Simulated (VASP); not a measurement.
# Li (C2/m) in VASP: single point with PBE

Aim: the single point of Li with PBE.

All numbers are computed with VASP 6.6.1; they aren't measurements. Logs are shortened: lines on timing, memory, paths and dates and some standing lists are left out, and cuts for length are marked.

### 1 The cell of the first run

The typed cell holds 1 atom: a = 2.975 Å, b = 2.975 Å, c = 2.977 Å, α = 109.82°, β = 109.82°, γ = 108.88°.

### 2 Single point, PBE

Contents of POSCAR:

```
Li
1.0
    1.7296473779     -2.4204399388     -0.0465836325
    1.7296473779      2.4204399388     -0.0465836325
   -1.6697199547      0.0000000000      2.4647053725
Li
1
Direct
    0.5000000000      0.5000000000      0.5000000000
```

Contents of INCAR.step1:

```
SYSTEM = Li
ALGO = Fast
EDIFF = 1E-6
ENCUT = 520
GGA = PE
ISIF = 2
ISMEAR = 0
LASPH = .TRUE.
LCHARG = .TRUE.
LREAL = .FALSE.
LWAVE = .FALSE.
NBANDS = 8
NELM = 80
PREC = Accurate
SIGMA = 0.1
```

Contents of KPOINTS.step1:

```
k-points
0
G
  22 22 22
  0 0 0
```

Contents of INCAR.step2:

```
SYSTEM = Li
ALGO = Fast
EDIFF = 1E-6
ENCUT = 520
GGA = PE
ICHARG = 11
ISIF = 2
ISMEAR = -5
LASPH = .TRUE.
LCHARG = .FALSE.
LORBIT = 10
LREAL = .FALSE.
LWAVE = .FALSE.
NEDOS = 2001
NELM = 80
PREC = Accurate
SIGMA = 0.1
```

Contents of KPOINTS.step2:

```
k-points
0
G
  33 33 33
  0 0 0
```

Potentials or basis: VASP PAW PBE potentials, release 64 (Li_sv).

Command:

```
$ cat potpaw_PBE.64/Li_sv/POTCAR > POTCAR
$ cp INCAR.step1 INCAR
$ cp KPOINTS.step1 KPOINTS
$ mpirun -np 1 vasp_std > vasp.out
$ cp INCAR.step2 INCAR
$ cp KPOINTS.step2 KPOINTS
$ mpirun -np 1 vasp_std > vasp.out
```

OUTCAR:

```text
SYSTEM = Li
   EDIFF = 1E-6
   ENCUT = 520
   GGA = PE
   ICHARG = 11
   ISIF = 2
   ISMEAR = -5
   LASPH = .TRUE.
   LORBIT = 10
   LREAL = .FALSE.
   NELM = 80
   PREC = Accurate

 ion  position               nearest neighbor table
   1  0.500  0.500  0.500-

  Warning from LATTYP: Got some problem with cell dimensions!
  Tried to take original basis but could not verify dimensions!
  LATTYP: Found a base centered monoclinic cell.
 ALAT       =     3.4605491395
 B/A-ratio  =     1.3988762137
 C/A-ratio  =     0.8585308555
 COS(beta)  =    -0.5806411279

  Lattice vectors:

 A1 = (  -1.7296473779,   2.4204399388,   0.0465836325)
 A2 = (  -1.7296473779,  -2.4204399388,   0.0465836325)
 A3 = (   1.7895748011,   0.0000000000,   2.3715381075)

Analysis of symmetry for initial positions (statically):
=====================================================================
 Subroutine PRICEL returns:
 Original cell was already a primitive cell.

 Routine SETGRP: Setting up the symmetry group for a
 base centered monoclinic supercell.

 Subroutine GETGRP returns: Found  4 space group operations
 (whereof  4 operations were pure point group operations)
 out of a pool of  4 trial point group operations.

The static configuration has the point symmetry C_2h.

Analysis of symmetry for dynamics (positions and initial velocities):
=====================================================================
 Subroutine PRICEL returns:
 Original cell was already a primitive cell.

 Routine SETGRP: Setting up the symmetry group for a
 base centered monoclinic supercell.

 Subroutine GETGRP returns: Found  4 space group operations
 (whereof  4 operations were pure point group operations)
 out of a pool of  4 trial point group operations.

The dynamic configuration has the point symmetry C_2h.

 Subroutine INISYM returns: Found  4 space group operations
 (whereof  4 operations are pure point group operations),
 and found     1 'primitive' translations

----------------------------------------------------------------------------------------

                                     Primitive cell

  volume of cell :      20.2605

  direct lattice vectors                    reciprocal lattice vectors
     1.729647378 -2.420439939 -0.046583632     0.294448608 -0.206574017  0.199474843
     1.729647378  2.420439939 -0.046583632     0.294448608  0.206574017  0.199474843
    -1.669719955  0.000000000  2.464705373     0.011130325  0.000000000  0.413268270

  length of vectors
     2.975294873  2.975294873  2.977034985     0.411294323  0.411294323  0.413418126

  position of ions in fractional coordinates (direct lattice)
     0.500000000  0.500000000  0.500000000

  ion indices of the primitive-cell ions
   primitive index   ion index
                 1           1

----------------------------------------------------------------------------------------

 KPOINTS: k-points

Automatic generation of k-mesh.
 Grid dimensions read from file:
 generate k-points for:   33   33   33

 Generating k-lattice:

  Cartesian coordinates                     Fractional coordinates (reciprocal lattice)
     0.008922685 -0.006259819  0.006044692     0.030303030  0.000000000  0.000000000
     0.008922685  0.006259819  0.006044692     0.000000000  0.030303030  0.000000000
     0.000337283  0.000000000  0.012523281    -0.000000000 -0.000000000  0.030303030

  Length of vectors
     0.012463464  0.012463464  0.012527822

  Shift w.r.t. Gamma in fractional coordinates (k-lattice)
     0.000000000  0.000000000  0.000000000

 TETIRR: Found  53921 inequivalent tetrahedra from   215622

 Subroutine IBZKPT returns following result:
 ===========================================

 Found   9265 irreducible k-points:

 Following reciprocal coordinates:
            Coordinates               Weight
  0.000000  0.000000  0.000000      1.000000
  0.030303  0.000000 -0.000000      4.000000
  0.060606  0.000000 -0.000000      4.000000
  0.090909  0.000000 -0.000000      4.000000
  0.121212  0.000000 -0.000000      4.000000
  0.151515  0.000000 -0.000000      4.000000
[... 16 lines left out ...]
  0.181818  0.030303  0.000000      4.000000
  0.212121  0.030303  0.000000      4.000000
 [... further k-points ...]
   k-points           NKPTS =   9265   k-points in BZ     NKDIM =   9265   number of bands    NBANDS=      5
   number of dos      NEDOS =   2001   number of ions     NIONS =      1
   total plane-waves  NPLWV =  13824
   dimension x,y,z NGX =    24 NGY =   24 NGZ =   24
   dimension x,y,z NGXF=    48 NGYF=   48 NGZF=   48
   ions per type =               1
   NGX,Y,Z   is equivalent  to a cutoff of  13.41, 13.41, 13.40 a.u.
   NGXF,Y,Z  is equivalent  to a cutoff of  26.82, 26.82, 26.80 a.u.
 SYSTEM =  Li
   PREC   = accura    normal or accurate (medium, high low for compatibility)
   ISTART =      0    job   : 0-new  1-cont  2-samecut
   ICHARG =     11    charge: 1-file 2-atom 10-const
   ISPIN  =      1    spin polarized calculation?
   LNONCOLLINEAR =      F non collinear calculations
   LSORBIT =      F    spin-orbit coupling
   LASPH  =      T    aspherical Exc in radial PAW
   ENCUT  =  520.0 eV  38.22 Ry    6.18 a.u.   5.53  5.53  5.54*2*pi/ulx,y,z
   NELM   =     80;   NELMIN=  2; NELMDL=  0     # of ELM steps
   EDIFF  = 0.1E-05   stopping-criterion for ELM
   LREAL  =      F    real-space projection
   EDIFFG = 0.1E-04   stopping-criterion for IOM
   NSW    =      0    number of steps for IOM
   IBRION =     -1    ionic relax: 0-MD 1-quasi-New 2-CG
   NFREE  =      0    steps in history (QN), initial steepest desc. (CG)
   ISIF   =      2    stress and relaxation
   ISYM   =      2    0-nonsym 1-usesym 2-fastsym
   POTIM  = 0.5000    time-step for ionic-motion
   TEBEG  =    0.0;   TEEND  =   0.0 temperature during run
   PSTRESS=    0.0 pullay stress
   NELECT =       3.0000    total number of electrons
   NUPDOWN=      -1.0000    fix difference up-down
   EMIN   =  10.00;   EMAX   =-10.00  energy-range for DOS
   EFERMI =   0.00;   METHOD = LEGACY
   ISMEAR =    -5;   SIGMA  =   0.10  broadening in eV -4-tet -1-fermi 0-gaus
   EFERMI_NEDOS =   21; number of points for ismear=-14 and -15
   IALGO  =     68    algorithm
   IMIX   =      4    mixing-type and parameters
     AMIX     =   0.40;   BMIX     =  1.00
     AMIX_MAG =   1.60;   BMIX_MAG =  1.00
  volume/ion in A,a.u.               =      20.26       136.72
  Fermi-wavevector in a.u.,A,eV,Ry     =   0.866095  1.636681 10.205999  0.750120
  Thomas-Fermi vector in A             =   1.984434
   LORBIT       =     10    0 simple, 1 ext, 2 COOP (PROOUT), +10 PAW based schemes
   GGA     = PE    functional components
   LHFCALC =     F    Hartree Fock is set to
   AEXX    =    0.0000 exact exchange contribution
   IVDW    =     0    specifies the selected vdW correction
   LEPSILON=     F    determine dielectric tensor
   LRPA    =     F    only Hartree local field effects (RPA)
 non-spin polarized calculation
 RMM-DIIS sequential band-by-band and
 Fermi weights with tetrahedron method with Bloechl corrections
  energy-cutoff  :      520.00
  volume of cell :       20.26
 maximum number of plane-waves:       566

 number of electron       3.0000000 magnetization

 Free energy of the ion-electron system (eV)
  ---------------------------------------------------
  ext. energy  EPLUGINS =         0.00000000
  ---------------------------------------------------
  free energy    TOTEN  =        -1.90457994 eV

  energy without entropy =       -1.90457994  energy(sigma->0) =       -1.90457994

 E-fermi :   0.6463     XC(G=0):  -7.0459

 val. band max:        0.6431834562   @ k =  -0.0909  -0.4545   0.1515
 cond. band min:       0.6431698215   @ k =  -0.4242   0.3333   0.2424
 fundamental gap:     -0.0000136347
 Fermi energy:         0.6462805321

 k-point     1 :       0.0000    0.0000    0.0000
  band No.  band energies     occupation
      1     -45.9076      2.00000
      2      -2.9350      2.00000
      3      15.1901      0.00000
      4      15.2485      0.00000
      5      15.2645      0.00000

 k-point     2 :       0.0303    0.0000   -0.0000
  band No.  band energies     occupation
      1     -45.9075      2.00000
      2      -2.9176      2.00000
      3      15.1047      0.00000
      4      15.1612      0.00000
      5      15.1926      0.00000

 k-point     3 :       0.0606    0.0000   -0.0000
  band No.  band energies     occupation
      1     -45.9069      2.00000
      2      -2.8655      2.00000
      3      14.7494      0.00000
      4      14.9003      0.00000
      5      15.0992      0.00000

 k-point     4 :       0.0909    0.0000   -0.0000
  band No.  band energies     occupation
      1     -45.9061      2.00000
      2      -2.7788      2.00000
      3      14.1437      0.00000
      4      14.5405      0.00000
      5      14.9588      0.00000

 k-point     5 :       0.1212    0.0000   -0.0000
  band No.  band energies     occupation
      1     -45.9049      2.00000
      2      -2.6573      2.00000
      3      13.3458      0.00000
      4      14.1333      0.00000
      5      14.7707      0.00000

 k-point     6 :       0.1515    0.0000   -0.0000
  band No.  band energies     occupation
      1     -45.9036      2.00000
      2      -2.5011      2.00000
      3      12.4326      0.00000
      4      13.7134      0.00000
      5      14.5443      0.00000

 k-point     7 :       0.1818    0.0000   -0.0000
  band No.  band energies     occupation
      1     -45.9019      2.00000
      2      -2.3101      2.00000
      3      11.4683      0.00000
      4      13.3019      0.00000
      5      14.2927      0.00000

 k-point     8 :       0.2121    0.0000   -0.0000
  band No.  band energies     occupation
      1     -45.9002      2.00000
      2      -2.0847      2.00000
      3      10.4932      0.00000
      4      12.9115      0.00000
      5      14.0297      0.00000

 k-point     9 :       0.2424    0.0000   -0.0000
  band No.  band energies     occupation
      1     -45.8984      2.00000
      2      -1.8252      2.00000
      3       9.5320      0.00000
      4      12.5498      0.00000
      5      13.7676      0.00000

 k-point    10 :       0.2727   -0.0000   -0.0000
  band No.  band energies     occupation
      1     -45.8965      2.00000
      2      -1.5325      2.00000
      3       8.5990      0.00000
      4      12.2218      0.00000
      5      13.5168      0.00000

 k-point    11 :       0.3030    0.0000   -0.0000
  band No.  band energies     occupation
      1     -45.8947      2.00000
      2      -1.2081      2.00000
      3       7.7044      0.00000
      4      11.9305      0.00000
      5      13.2852      0.00000

 k-point    12 :       0.3333    0.0000   -0.0000
  band No.  band energies     occupation
      1     -45.8930      2.00000
      2      -0.8551      2.00000
      3       6.8564      0.00000
      4      11.6782      0.00000
      5      13.0786      0.00000

 k-point    13 :       0.3636   -0.0000   -0.0000
  band No.  band energies     occupation
      1     -45.8915      2.00000
      2      -0.4788      2.00000
      3       6.0639      0.00000
      4      11.4663      0.00000
      5      12.9013      0.00000

 k-point    14 :       0.3939    0.0000   -0.0000
  band No.  band energies     occupation
      1     -45.8902      2.00000
      2      -0.0896      2.00000
      3       5.3395      0.00000
      4      11.2958      0.00000
      5      12.7564      0.00000

 k-point    15 :       0.4242    0.0000   -0.0000
  band No.  band energies     occupation
      1     -45.8892      2.00000
      2       0.2919      2.08953
      3       4.7054      0.00000
      4      11.1674      0.00000
      5      12.6461      0.00000

 k-point    16 :       0.4545    0.0000    0.0000
  band No.  band energies     occupation
      1     -45.8885      2.00000
      2       0.6240      1.16901
      3       4.2044      0.00000
      4      11.0816      0.00000
      5      12.5718      0.00000

 k-point    17 :       0.4848    0.0000   -0.0000
  band No.  band energies     occupation
      1     -45.8882      2.00000
      2       0.8316     -0.07142
      3       3.9122      0.00000
      4      11.0386      0.00000
      5      12.5344      0.00000

 k-point    18 :       0.0303    0.0303   -0.0000
  band No.  band energies     occupation
      1     -45.9071      2.00000
      2      -2.8829      2.00000
      3      14.8888      0.00000
      4      14.9963      0.00000
      5      15.0922      0.00000

 k-point    19 :       0.0606    0.0303    0.0000
  band No.  band energies     occupation
      1     -45.9064      2.00000
      2      -2.8138      2.00000
      3      14.4429      0.00000
      4      14.6501      0.00000
      5      14.9640      0.00000

 k-point    20 :       0.0909    0.0303   -0.0000
  band No.  band energies     occupation
      1     -45.9054      2.00000
      2      -2.7098      2.00000
      3      13.7598      0.00000
      4      14.2381      0.00000
      5      14.7848      0.00000

 k-point    21 :       0.1212    0.0303   -0.0000
  band No.  band energies     occupation
      1     -45.9042      2.00000
      2      -2.5711      2.00000
      3      12.9043      0.00000
      4      13.8153      0.00000
      5      14.5581      0.00000

 k-point    22 :       0.1515    0.0303   -0.0000
  band No.  band energies     occupation
      1     -45.9027      2.00000
      2      -2.3977      2.00000
      3      11.9620      0.00000
      4      13.3986      0.00000
      5      14.2972      0.00000

 k-point    23 :       0.1818    0.0303    0.0000
  band No.  band energies     occupation
      1     -45.9010      2.00000
      2      -2.1896      2.00000
      3      10.9897      0.00000
      4      13.0001      0.00000
      5      14.0179      0.00000

 k-point    24 :       0.2121    0.0303    0.0000
  band No.  band energies     occupation
      1     -45.8992      2.00000
      2      -1.9470      2.00000
      3      10.0198      0.00000
      4      12.6277      0.00000
      5      13.7350      0.00000

 [... further k-points ...]

------------------------ aborting loop because EDIFF is reached ----------------------------------------

  FORCE on cell =-STRESS in cart. coord.  units (eV):
  Direction    XX          YY          ZZ          XY          YZ          ZX
  --------------------------------------------------------------------------------------
  -------------------------------------------------------------------------------------
  Total       -0.0037938     -0.0044101     -0.0018214      0.0000000      0.0000000      0.0039862
  in kB       -0.3000091     -0.3487447     -0.1440375      0.0000000      0.0000000      0.3152221
  external PRESSURE =      -0.2642637 kB  Pullay stress =       0.0000000 kB

 VOLUME and BASIS-vectors are now :
 -----------------------------------------------------------------------------
  energy-cutoff  :      520.00
  volume of cell :       20.26
      direct lattice vectors                 reciprocal lattice vectors
     1.729647378 -2.420439939 -0.046583632     0.294448608 -0.206574017  0.199474843
     1.729647378  2.420439939 -0.046583632     0.294448608  0.206574017  0.199474843
    -1.669719955  0.000000000  2.464705373     0.011130325  0.000000000  0.413268270

 POSITION                                       TOTAL-FORCE (eV/Angst)
 -----------------------------------------------------------------------------------
      0.89479      0.00000      1.18577        -0.000000      0.000000      0.000000
 -----------------------------------------------------------------------------------
    total drift:                                0.000000     -0.000000     -0.000000

  FREE ENERGIE OF THE ION-ELECTRON SYSTEM (eV)
  ---------------------------------------------------
  free  energy   TOTEN  =        -1.9045799443 eV

  energy  without entropy=       -1.9045799443  energy(sigma->0) =       -1.90457994

 total charge

# of ion       s       p       d       tot
------------------------------------------
    1        2.033   0.041   0.000   2.074
```

Run time: 4.4 min. Hardware: 1 thread of Intel Xeon 6975P-C (Granite Rapids), shared host; peak memory 0.95 GiB.

Results:

| Item | Value |
| --- | --- |
| Valence electrons inside the program's atomic spheres | Li 2.07 |

Caveat: the cutoff is under 1.25 times the usual one of these potentials, so pressure, stress and relaxed cells hold a basis-set (Pulay) error.
